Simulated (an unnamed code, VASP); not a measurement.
**SnSe2 in VASP and in the unnamed code**

```
Sn Se
1.0
     3.81100    0.00000    0.00000
    -1.90550    2.80536    0.00000
     0.00000    0.00000    6.13700
Sn Se
1 2
Direct
  0.00000 0.00000 0.00000
  0.33333 0.66667 0.25000
  0.66667 0.33333 0.75000
```

Change from the starting cell: strain -0.1500 x Voigt [0, 1, 0, 0, 0, 0], atoms carried along.

Alike in both runs: task single point; functional LDA; k mesh 9 × 9 × 6; occupations gaussian, width 0.05 eV; no spin polarisation.

```csv
,VASP,unnamed code
version,VASP 6.6.1,unnamed code
potentials or method,"VASP PAW LDA potentials, release 64 (Sn_d, Se)","scalar-relativistic, plane waves, PAW"
plane-wave cutoff (eV),520,420
valence electrons in the cell,26,46
```

|  | VASP | unnamed code | unnamed code less VASP |
| --- | --- | --- | --- |
| gap on the k mesh at the Fermi level (eV) | none | none | - |
| pressure (GPa) | 19.7 | 19.3 | -0.39 |
| traceless stress, the component that is largest in VASP (GPa) | 10.92 | 10.88 | -0.037 |
| rms of the force components (eV/Å) | 1.052 | 1.028 | -0.0235 |

LDA's correlation is that of Perdew and Zunger in VASP and of Perdew and Wang (1992) in the unnamed code. Atom by atom the forces differ by 0.025 eV/Å (rms over components). A gap of «none» marks a metal or a gap that the smearing closes. VASP's potentials hold 26 valence electrons a cell and the unnamed code's 46, so a difference there can come from the potentials and not from the codes.
